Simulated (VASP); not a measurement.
# Zn16Se17 (a cell with a defect) in VASP: single point with PBE

Aim: the single point of Zn16Se17 (a cell with a defect) with PBE.

Program: VASP 6.6.1. These are calculated values, not measurements. Logs are shortened: lines on timing, memory, paths and dates and some standing lists are left out, and cuts for length are marked.

### 1 The cell of the first run

The cell holds a defect, 33 atoms: a = 9.812 Å, b = 9.812 Å, c = 9.812 Å, α = 109.47°, β = 109.47°, γ = 109.47°.

### 2 Single point, PBE, collinear spin

Input file INCAR:

```
ALGO     = Normal         # electronic algorithm
EDIFF    = 1E-6           # SCF threshold, eV
ENCUT    = 400            # plane-wave cutoff, eV
GGA      = PE             # functional
GGA_COMPAT= False        
ISIF     = 2              # what is computed and relaxed
ISMEAR   = -1             # smearing method
ISPIN    = 2              # spin polarisation
LASPH    = True           # aspherical terms in the spheres
LCHARG   = True           # write CHGCAR
LELF     = True           # ELF
LORBIT   = 11             # projections on sites
LREAL    = Auto         
LVHAR    = True         
LWAVE    = False          # write WAVECAR
MAGMOM   = 0 0 0 0 0 0.01 0 0 0.01 0.01 0 0 0 0 0.01 0 0.04 0 0.01 0.01 0.04 0 0.04 0 0.01 0.17 0.04 0.01 0.01 0 0.01 0 0.17 # initial moments
NBANDS   = 173            # bands
NELECT   = 293.0        
NELM     = 200            # most SCF steps
NUPDOWN  = 1.0            # fixed moment
PREC     = Accurate       # precision mode
SIGMA    = 0.01           # smearing width, eV
```

Input file KPOINTS:

```
k-points
0
Gamma
  1 1 1
```

Input file POSCAR:

```
Zn16Se17
1.0
   -5.6648850000      5.6648850000     -5.6648850000
    5.6648850000      5.6648850000      5.6648850000
    5.6648850000     -5.6648850000     -5.6648850000
Zn Se
16 17
Direct
    0.0108242422      0.0112946523      0.0109219079
    0.0076925331      0.2507019054      0.7562278161
   -0.0037792596      0.5039176003      0.5030150832
    0.0035921111      0.7509461003      0.2551045019
    0.2498037348     -0.0024979536      0.7431574192
    0.2222617259      0.2503290667      0.4971625630
    0.2503735079      0.4898684673      0.2503126859
    0.2552081880      0.7511117704      0.0038876717
    0.5113064206     -0.0333698011      0.5116547194
    0.4974850025      0.2510176463      0.2227037995
    0.5029880684      0.5038941654     -0.0041677017
    0.5033124914      0.7501586473      0.7546495386
    0.7427596790     -0.0024547309      0.2498649877
    0.7562163179      0.2506772569      0.0077129756
    0.7954811497      0.5346159233      0.7952183632
    0.7546363305      0.7503189194      0.5031961270
   -0.0114987142     -0.0055393804      0.2462613443
    0.0020522374      0.2506549480      0.0020653991
    0.0107637296      0.5006364121      0.7547580152
    0.0011435042      0.7507096391      0.5012344406
    0.2465526283     -0.0051633816     -0.0107697381
    0.2555898317      0.2505957932      0.7514398030
    0.2448783221      0.5064732750      0.5023754232
    0.2451863615      0.7341861477      0.2453171891
    0.5047710003      0.0006870647      0.7608840395
    0.3902857062      0.1034811717      0.3910506398
    0.5024092640      0.5068262239      0.2445553467
    0.5011524673      0.7507195948      0.0011182984
    0.7605360421      0.0008622921      0.5048823560
    0.7515000666      0.2507709980      0.2556939899
    0.7546512325      0.5004624096      0.0103273041
    0.7615820463      0.7668715717      0.7614851151
    0.5378473758      0.3972547089      0.5371509317
```

Potentials or basis: VASP PAW PBE potentials, release 64 (Zn, Se).

Command:

```bash
$ cat potpaw_PBE.64/Zn/POTCAR potpaw_PBE.64/Se/POTCAR > POTCAR
$ mpirun -np 1 vasp_gam > vasp.out
```

OUTCAR:

```text
EDIFF = 1E-6
   ENCUT = 400
   GGA = PE
   ISIF = 2
   ISMEAR = -1
   ISPIN = 2
   LASPH = True
   LORBIT = 11
   LREAL = Auto
   NELECT = 293.0
   NELM = 200
   NUPDOWN = 1.0
   PREC = Accurate

 ion  position               nearest neighbor table
   1  0.011  0.011  0.011-  18 2.41  32 2.43  17 2.44  21 2.44
   2  0.008  0.251  0.756-  18 2.43  19 2.45  29 2.45  22 2.45
   3  0.996  0.504  0.503-  20 2.41  23 2.43  19 2.44  30 2.44
   4  0.004  0.751  0.255-  20 2.42  31 2.43  24 2.46  17 2.47
   5  0.250  0.998  0.743-  20 2.41  21 2.43  25 2.44  22 2.44
   6  0.222  0.250  0.497-  22 2.40  17 2.43  23 2.43  26 2.76  33 2.77
   7  0.250  0.490  0.250-  18 2.41  24 2.43  27 2.44  23 2.44
   8  0.255  0.751  0.004-  28 2.42  19 2.43  24 2.46  21 2.47
   9  0.511  0.967  0.512-  25 2.38  29 2.38  26 2.41  24 2.52
  10  0.497  0.251  0.223-  30 2.40  27 2.43  21 2.43  33 2.76  26 2.77
  11  0.503  0.504  0.996-  28 2.41  27 2.43  31 2.44  22 2.44
  12  0.503  0.750  0.755-  28 2.42  25 2.43  32 2.46  23 2.47
  13  0.743  0.998  0.250-  28 2.41  17 2.43  29 2.44  30 2.44
  14  0.756  0.251  0.008-  18 2.43  25 2.45  31 2.45  30 2.45
  15  0.795  0.535  0.795-  19 2.38  31 2.38  33 2.41  32 2.52
  16  0.755  0.750  0.503-  20 2.42  29 2.43  32 2.46  27 2.47
[... 15 lines left out ...]
  32  0.762  0.767  0.761-   1 2.43  12 2.46  16 2.46  15 2.52
  33  0.538  0.397  0.537-  26 2.35  15 2.41  10 2.76   6 2.77

  LATTYP: Found a body centered cubic cell.
 ALAT       =    11.3297700000

  Lattice vectors:

 A1 = (  -5.6648850000,   5.6648850000,  -5.6648850000)
 A2 = (   5.6648850000,   5.6648850000,   5.6648850000)
 A3 = (   5.6648850000,  -5.6648850000,  -5.6648850000)

Analysis of symmetry for initial positions (statically):
=====================================================================
 Subroutine PRICEL returns:
 Original cell was already a primitive cell.

 Routine SETGRP: Setting up the symmetry group for a
 body centered cubic supercell.

 Subroutine GETGRP returns: Found  1 space group operations
 (whereof  1 operations were pure point group operations)
 out of a pool of 48 trial point group operations.

The static configuration has the point symmetry C_1 .

Analysis of symmetry for dynamics (positions and initial velocities):
=====================================================================
 Subroutine PRICEL returns:
 Original cell was already a primitive cell.

 Routine SETGRP: Setting up the symmetry group for a
 body centered cubic supercell.

 Subroutine GETGRP returns: Found  1 space group operations
 (whereof  1 operations were pure point group operations)
 out of a pool of 48 trial point group operations.

The dynamic configuration has the point symmetry C_1 .

Analysis of structural, dynamic, and magnetic symmetry:
=====================================================================
 Subroutine PRICEL returns:
 Original cell was already a primitive cell.

 Routine SETGRP: Setting up the symmetry group for a
 body centered cubic supercell.

 Subroutine GETGRP returns: Found  1 space group operations
 (whereof  1 operations were pure point group operations)
 out of a pool of 48 trial point group operations.

The overall configuration has the point symmetry C_1 .

 Subroutine INISYM returns: Found  1 space group operations
 (whereof  1 operations are pure point group operations),
 and found     1 'primitive' translations

----------------------------------------------------------------------------------------

                                     Primitive cell

  volume of cell :     727.1655

  direct lattice vectors                    reciprocal lattice vectors
    -5.664885000  5.664885000 -5.664885000     0.000000000  0.088263045 -0.088263045
     5.664885000  5.664885000  5.664885000     0.088263045  0.088263045  0.000000000
     5.664885000 -5.664885000 -5.664885000     0.088263045  0.000000000 -0.088263045

  length of vectors
     9.811868639  9.811868639  9.811868639     0.124822795  0.124822795  0.124822795

  position of ions in fractional coordinates (direct lattice)
     0.010824242  0.011294652  0.010921908
     0.007692533  0.250701905  0.756227816
[... 98 lines left out ...]
   number of dos      NEDOS =    301   number of ions     NIONS =     33
   total plane-waves  NPLWV = 262144
   dimension x,y,z NGX =    64 NGY =   64 NGZ =   64
   dimension x,y,z NGXF=   128 NGYF=  128 NGZF=  128
   ions per type =              16  17
   NGX,Y,Z   is equivalent  to a cutoff of  10.84, 10.84, 10.84 a.u.
   NGXF,Y,Z  is equivalent  to a cutoff of  21.69, 21.69, 21.69 a.u.
 SYSTEM =  unknown system
   PREC   = accura    normal or accurate (medium, high low for compatibility)
   ISTART =      0    job   : 0-new  1-cont  2-samecut
   ICHARG =      2    charge: 1-file 2-atom 10-const
   ISPIN  =      2    spin polarized calculation?
   LNONCOLLINEAR =      F non collinear calculations
   LSORBIT =      F    spin-orbit coupling
   LASPH  =      T    aspherical Exc in radial PAW
   ENCUT  =  400.0 eV  29.40 Ry    5.42 a.u.  16.00 16.00 16.00*2*pi/ulx,y,z
   NELM   =    200;   NELMIN=  2; NELMDL= -5     # of ELM steps
   EDIFF  = 0.1E-05   stopping-criterion for ELM
   LREAL  =      T    real-space projection
   EDIFFG = 0.1E-04   stopping-criterion for IOM
   NSW    =      0    number of steps for IOM
   IBRION =     -1    ionic relax: 0-MD 1-quasi-New 2-CG
   NFREE  =      0    steps in history (QN), initial steepest desc. (CG)
   ISIF   =      2    stress and relaxation
   ISYM   =      2    0-nonsym 1-usesym 2-fastsym
   POTIM  = 0.5000    time-step for ionic-motion
   TEBEG  =    0.0;   TEEND  =   0.0 temperature during run
   PSTRESS=    0.0 pullay stress
   NELECT =     293.0000    total number of electrons
   NUPDOWN=       1.0000    fix difference up-down
   EMIN   =  10.00;   EMAX   =-10.00  energy-range for DOS
   EFERMI =   0.00;   METHOD = LEGACY
   ISMEAR =    -1;   SIGMA  =   0.01  broadening in eV -4-tet -1-fermi 0-gaus
   EFERMI_NEDOS =   21; number of points for ismear=-14 and -15
   IALGO  =     38    algorithm
   IMIX   =      4    mixing-type and parameters
     AMIX     =   0.40;   BMIX     =  1.00
     AMIX_MAG =   1.60;   BMIX_MAG =  1.00
  volume/ion in A,a.u.               =      22.04       148.70
  Fermi-wavevector in a.u.,A,eV,Ry     =   1.209167  2.284994 19.892871  1.462085
  Thomas-Fermi vector in A             =   2.344753
   LORBIT       =     11    0 simple, 1 ext, 2 COOP (PROOUT), +10 PAW based schemes
   GGA     = PE    functional components
   LHFCALC =     F    Hartree Fock is set to
   AEXX    =    0.0000 exact exchange contribution
   IVDW    =     0    specifies the selected vdW correction
   LEPSILON=     F    determine dielectric tensor
   LRPA    =     F    only Hartree local field effects (RPA)
 spin polarized calculation
  energy-cutoff  :      400.00
  volume of cell :      727.17
 maximum number of plane-waves:      6558
 NGX is ok and might be reduce to    64
   NGX = 31   NGY = 31   NGZ = 31

 number of electron     292.9999973 magnetization       0.9999503

 Free energy of the ion-electron system (eV)
  ---------------------------------------------------
  ext. energy  EPLUGINS =         0.00000000
  ---------------------------------------------------
  free energy    TOTEN  =       -97.39633614 eV

  energy without entropy =      -97.39119094  energy(sigma->0) =      -97.39376354

 E-fermi :   1.9437     XC(G=0):  -9.4428

 val. band max:        1.9169617395   @ k =   0.0000   0.0000   0.0000
 cond. band min:       1.9697725189   @ k =   0.0000   0.0000   0.0000
 fundamental gap:      0.0528107794
 Fermi energy:         2.1412017452

 spin component 1

 k-point     1 :       0.0000    0.0000    0.0000
  band No.  band energies     occupation
      1     -12.4598      1.00000
      2     -11.2954      1.00000
      3     -10.8151      1.00000
      4     -10.6812      1.00000
      5     -10.6784      1.00000
      6     -10.6645      1.00000
[... 150 lines left out ...]
    157       5.7418      0.00000
    158       5.9227      0.00000
 Fermi energy:         1.9436665193

 spin component 2

 k-point     1 :       0.0000    0.0000    0.0000
  band No.  band energies     occupation
      1     -12.2889      1.00000
      2     -11.2689      1.00000
      3     -10.7589      1.00000
      4     -10.6533      1.00000
      5     -10.6527      1.00000
      6     -10.6446      1.00000
[... 150 lines left out ...]
    157       5.7489      0.00000
    158       5.9332      0.00000
 [bands above 158 left out]

------------------------ aborting loop because EDIFF is reached ----------------------------------------

  FORCE on cell =-STRESS in cart. coord.  units (eV):
  Direction    XX          YY          ZZ          XY          YZ          ZX
  --------------------------------------------------------------------------------------
  -------------------------------------------------------------------------------------
  Total       13.8281841     13.8869435     16.4058255      2.5782369      0.0210372      0.0138144
  in kB       30.4678950     30.5973607     36.1472601      5.6806773      0.0463516      0.0304374
  external PRESSURE =      32.4041720 kB  Pullay stress =       0.0000000 kB

 VOLUME and BASIS-vectors are now :
 -----------------------------------------------------------------------------
  energy-cutoff  :      400.00
  volume of cell :      727.17
      direct lattice vectors                 reciprocal lattice vectors
    -5.664885000  5.664885000 -5.664885000     0.000000000  0.088263045 -0.088263045
     5.664885000  5.664885000  5.664885000     0.088263045  0.088263045  0.000000000
     5.664885000 -5.664885000 -5.664885000     0.088263045  0.000000000 -0.088263045

 POSITION                                       TOTAL-FORCE (eV/Angst)
 -----------------------------------------------------------------------------------
      0.06454      0.06343     -0.05921        -0.011609     -0.010232      0.062532
      5.66056     -2.82017     -2.90732        -0.012450      0.011521     -0.032263
      0.06068      5.64859     -5.63836         0.019036     -0.017148      0.058382
      5.67881      2.82923      2.78854        -0.024633     -0.006123     -0.030574
      8.44553      2.85594      0.02572        -0.018435      0.015322      0.060302
      2.97537     -0.13920     -2.65737         0.016236     -0.011986     -0.038658
[... 25 lines left out ...]
      4.34369      4.34479     -4.28376         0.032305      0.028694      0.127263
      2.24646      2.25435     -3.83934        -0.029079     -0.025464     -0.106606
 -----------------------------------------------------------------------------------
    total drift:                                0.005848      0.002203     -0.040271

  FREE ENERGIE OF THE ION-ELECTRON SYSTEM (eV)
  ---------------------------------------------------
  free  energy   TOTEN  =       -97.3963361350 eV

  energy  without entropy=      -97.3911909391  energy(sigma->0) =      -97.39376354

 total charge

# of ion       s       p       d       tot
------------------------------------------
    1        0.535   0.462   9.787  10.784
    2        0.523   0.450   9.788  10.761
    3        0.534   0.462   9.788  10.784
    4        0.523   0.449   9.789  10.761
    5        0.534   0.462   9.788  10.784
    6        0.526   0.429   9.787  10.743
[... 25 lines left out ...]
   32        1.434   2.429   0.033   3.895
   33        1.499   2.267   0.057   3.823
--------------------------------------------------
tot         32.876  48.542 157.207 238.625

 magnetization (x)

# of ion       s       p       d       tot
------------------------------------------
    1       -0.001  -0.001   0.002   0.001
    2       -0.000  -0.000   0.001   0.000
    3        0.000   0.004   0.001   0.006
    4        0.000   0.001   0.001   0.002
    5        0.000   0.004   0.001   0.006
    6       -0.002  -0.004   0.014   0.008
[... 25 lines left out ...]
   32       -0.000  -0.001   0.000  -0.000
   33        0.004   0.177   0.001   0.182
--------------------------------------------------
tot          0.015   0.557   0.062   0.634
```

Wall time 6.9 min (1 thread of Oxide Virtual Turin-like, shared host); peak memory 0.72 GiB.

Results:

- Free energy: -97.3963 eV
- Largest force: 0.134 eV/Å
- Net moment: 1.00 μB per cell
- Site moments: Zn +0.00, +0.01 (each value once); Se +0.04, +0.00, +0.01, -0.00, +0.18 (each value once) μB
- Valence electrons inside the program's atomic spheres: Zn 10.78, 10.76, 10.74, 10.80, 10.79 (each value once); Se 3.90, 3.92, 3.91, 3.82 (each value once)

Forces in eV/Å, atoms in the order of the input:
```
Zn  -0.012 -0.010  0.063
Zn  -0.012  0.012 -0.032
Zn   0.019 -0.017  0.058
Zn  -0.025 -0.006 -0.031
Zn  -0.018  0.015  0.060
Zn   0.016 -0.012 -0.039
Zn   0.010  0.010  0.069
Zn  -0.004 -0.026 -0.031
Zn   0.031  0.031  0.038
Zn  -0.014  0.015 -0.039
Zn  -0.021  0.021  0.059
Zn   0.003  0.024 -0.033
Zn   0.018 -0.020  0.061
Zn   0.010 -0.013 -0.031
Zn  -0.031 -0.032  0.039
Zn   0.022  0.004 -0.032
Se   0.001  0.001 -0.064
Se  -0.002 -0.001 -0.041
Se   0.060 -0.071 -0.064
Se   0.001  0.002  0.084
Se  -0.002  0.010 -0.060
Se   0.001  0.001  0.087
Se   0.002 -0.005 -0.068
Se  -0.025 -0.025  0.128
Se  -0.065  0.067 -0.064
Se   0.030  0.024 -0.110
Se   0.002 -0.005 -0.071
Se   0.002  0.001  0.081
Se   0.071 -0.059 -0.057
Se   0.001  0.001  0.086
Se  -0.073  0.060 -0.066
Se   0.032  0.029  0.127
Se  -0.029 -0.025 -0.107
```

Caveat: the k points lie up to 0.78 Å⁻¹ apart; the cell carries a net charge on a neutralising background, which shifts energy and pressure; the cell is charged against a uniform background, so pressure and absolute levels hang on convention; the total moment is fixed, so each spin has its own Fermi level and the state may be an excited one.
